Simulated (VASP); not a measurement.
## AlSi15C15N: single point with PBEsol

AlSi15C15N:

```xyz
96
Lattice="9.2349 0.0000 0.0000 0.0000 10.6635 0.0000 0.0000 0.0000 10.0875" Properties=species:S:1:pos:R:3 pbc="T T T"
Si    1.5449    0.9031    2.5439
Si    1.5407    0.9039    7.5371
Si    0.0096    3.5894    2.5226
Si    0.0116    3.5651    7.5518
Si    4.5850    0.8937    2.5455
Si    4.5956    0.8910    7.5615
Si    3.0568    3.5469    2.5369
Si    3.0805    3.5399    7.5568
Si    1.5734    6.1882    2.5495
Si    1.4846    6.2098    7.5883
Si    0.0161    8.9199    2.4973
Si    0.0157    8.8930    7.5867
Si    7.6893    0.9005    2.5001
Si    7.7064    0.9073    7.5885
Si    6.1492    3.5321    2.5620
Si    6.2015    3.5682    7.5580
Si    4.6057    6.2077    2.5115
Si    4.6221    6.2235    7.5602
Si    3.0742    8.8962    2.5053
Si    3.0704    8.9016    7.5773
Si    7.6694    6.2060    7.5583
Si    6.1199    8.8961    2.5424
Si    6.1546    8.9095    7.5959
Si    0.0044    1.7829    5.0472
Si    9.2190    1.7634    0.0076
Si    3.0889    1.7630    5.0499
Si    3.0689    1.7951    0.0041
Si    1.5297    4.4722    5.0473
Si    1.5392    4.4720   10.0809
Si    9.2132    7.1272    5.0168
Si    0.0068    7.1483   10.0772
Si    6.1294    1.7846    5.0419
Si    6.1459    1.7718    0.0115
Si    4.6323    4.4218    5.0420
Si    4.5498    4.4840   10.0645
Si    3.0852    7.0944    5.0526
Si    3.0551    7.1017    0.0118
Si    1.5437    9.7594    0.0162
Si    7.6993    4.4237    5.0467
Si    7.6989    4.4311    0.0168
Si    6.1781    7.1286    5.0497
Si    4.6280    9.7948    5.0423
Si    4.6169    9.7756    0.0102
Si    7.6928    9.7731    5.0414
Si    7.7061    9.7588   10.0671
Al    7.7020    6.2419    2.5146
Al    1.5239    9.7275    5.0146
Al    6.1276    7.0752   10.0504
C     9.2066    1.7333    1.9085
C     0.0167    1.7767    6.9003
C     3.0703    1.7902    1.8768
C     3.0890    1.7868    6.9256
C     1.5472    4.3941    1.8762
C     0.0221    7.1139    1.8765
C     9.2233    7.1198    6.9578
C     6.1408    1.7729    1.9169
C     6.1680    1.7981    6.9292
C     4.6439    4.4659    1.9138
C     4.5774    4.4069    6.9442
C     3.0720    7.1040    1.8976
C     1.5499    9.7852    1.9019
C     1.5099    9.7666    7.0004
C     7.7048    4.4624    1.9155
C     7.6814    4.4205    6.9733
C     6.1715    7.0925    1.8907
C     6.1471    7.1202    6.9175
C     4.6149    9.8030    1.9456
C     4.6184    9.7935    6.9526
C     7.6762    9.7903    1.9085
C     7.6769    9.7834    6.9498
C     1.5524    0.8981    9.4688
C     9.2257    3.5747    4.4384
C     0.0270    3.5529    9.4231
C     4.6090    0.9032    4.4129
C     4.6270    0.8736    9.4544
C     3.0877    3.5570    4.3861
C     3.0959    3.5453    9.4559
C     1.5046    6.2232    4.4285
C     1.5340    6.2026    9.4720
C     9.1982    8.9050    4.3869
C     0.0032    8.8933    9.4592
C     7.7083    0.8927    4.3825
C     7.6668    0.9068    9.4448
C     6.1613    3.5254    4.4328
C     6.1268    3.5659    9.4822
C     4.6329    6.2238    4.4426
C     4.6099    6.2411    9.4899
C     3.1252    8.8939    4.4207
C     3.0777    8.8297    9.4329
C     7.6580    6.2192    4.4244
C     7.7164    6.2218    9.4355
C     6.1499    8.9100    4.4561
C     6.1344    8.8577    9.4837
N     1.5547    4.4303    6.9146
N     3.0750    7.1222    6.9286
N     1.5381    0.8643    4.4416
```

* Program: VASP 6.6.1
* Task: single point
* Functional: PBEsol
* Potentials or basis: VASP PAW PBE potentials, release 64 (Si, Al, C, N)
* Cutoff: 700 eV
* k mesh: 1 × 1 × 1, shifted
* Occupations: fermi-dirac, width 0.05 eV
* Spin: no spin polarisation
* Dipole correction: no
* Further INCAR settings: LREAL = Auto; ALGO = Normal; EDIFF = 1e-06; NBANDS = 246; ISYM = -1

```
Pressure               : 0.9 GPa
Largest force          : 4.490 eV/Å
Band gap on the k mesh : 2.14 eV
```

Forces in eV/Å, atoms in the order of the input:
```
Si  -0.342 -0.379 -0.847
Si   0.043 -1.141  1.156
Si  -1.302 -0.531 -0.602
Si  -1.075 -0.799  0.599
Si   0.668  0.036 -0.819
Si   1.148  0.034  0.597
Si   1.120  0.441 -1.241
Si   0.642 -0.351  0.875
Si  -1.337  1.050 -1.494
Si   0.193  0.952  0.376
Si  -1.023 -1.439  0.309
Si  -0.767  0.397 -0.044
Si  -0.610 -0.815  0.242
Si  -0.579 -0.513 -0.584
Si   0.885  0.971 -1.288
Si  -1.503 -0.877  1.366
Si   1.841  1.522 -0.234
Si   0.464 -0.289  1.187
Si   0.457 -0.610  0.852
Si  -0.292  0.897 -0.189
Si   0.143  0.396  1.174
Si   0.921 -1.883 -0.599
Si  -0.007 -0.285  0.664
Si  -0.598 -0.258 -0.835
Si   0.448  0.138 -0.257
Si  -0.138  0.355 -0.473
Si   0.316 -0.737 -0.332
Si   0.204 -0.529 -1.304
Si  -0.089 -1.171  0.308
Si  -1.206  0.358 -0.213
Si  -1.302 -1.150  0.828
Si   1.079 -0.326  0.093
Si  -0.256  0.557  0.066
Si   0.196  0.698 -0.224
Si   1.922  0.050  0.804
Si   0.333  0.964 -1.332
Si   1.092 -0.397  0.185
Si   0.098  0.378 -0.703
Si  -0.828  1.440 -0.151
Si  -0.243  1.199  0.159
Si  -0.110 -0.146 -0.751
Si  -0.149 -0.773  0.102
Si   0.643 -0.728  0.080
Si   0.181 -0.019 -0.144
Si  -1.348 -0.170  0.627
Al  -0.219  0.383 -0.126
Al   0.202 -0.009  0.953
Al   1.547  0.460  1.719
C    1.198  1.224  0.342
C    0.431  0.684  0.338
C   -0.208 -0.092  1.172
C   -0.973  0.200 -0.405
C    0.189  0.856  0.425
C    2.404  1.034 -0.226
C    0.756 -0.687 -0.773
C   -0.330 -0.099 -0.162
C   -0.357 -0.363  0.092
C   -1.329 -1.225 -0.201
C    0.257  1.123 -0.476
C   -0.195 -0.132  0.218
C    0.289  0.722  0.255
C    1.018  0.263 -0.034
C    0.069 -3.046 -0.607
C    1.425  0.508 -1.288
C   -2.850  1.683  1.497
C   -0.563  0.048  0.409
C   -0.737  0.108 -0.944
C   -0.594 -0.507 -0.424
C    0.293  0.198 -0.569
C    0.732  0.140 -0.054
C   -0.324 -0.073 -0.283
C    1.226 -0.699  0.304
C    0.153 -0.183  0.233
C   -0.553 -0.069  0.365
C   -0.865  0.550  0.155
C   -1.005 -0.411  1.600
C   -1.416  0.332 -0.722
C    1.027 -0.216  1.235
C    0.329  0.372 -1.257
C   -0.999 -1.009 -0.301
C    0.312  0.305  0.094
C   -0.007  0.282  0.825
C    0.821 -0.129  0.495
C   -0.183  0.320  0.249
C    0.127 -0.213 -0.520
C   -0.815 -0.580  0.499
C   -3.392 -1.590 -2.476
C    0.646 -1.196 -0.232
C   -0.185  0.753  0.687
C    1.053 -0.590  2.443
C    1.611 -1.235 -0.728
C   -0.005  0.220 -0.232
C    0.362  2.880 -1.176
N    0.025  0.660  0.219
N   -0.579 -0.833  0.184
N    0.255  2.359 -0.779
```

Stress tensor (GPa, compression positive):
```
 1.19  0.52  0.16
 0.52  0.70 -0.17
 0.16 -0.17  0.84
```

Levels at points of the mesh, in eV from the valence-band top:
| k point | band 189 | band 190 | band 191 | band 192 | band 193 | band 194 | band 195 | band 196 |
| --- | --- | --- | --- | --- | --- | --- | --- | --- |
| (0.25, 0.25, 0.25) | -0.69 | -0.35 | -0.17 | 0.00 | 2.14 | 2.28 | 2.38 | 2.45 |

It took 17 min on 1 thread of Intel(R) Xeon(R) Platinum 8488C (Sapphire Rapids) (shared host), peak memory 1.4 GiB.

Caveat: the PAW data sets were made with another functional, which shifts forces and pressure a little; a shifted mesh leaves out Γ, where band edges can lie. A k mesh can miss the band edges.
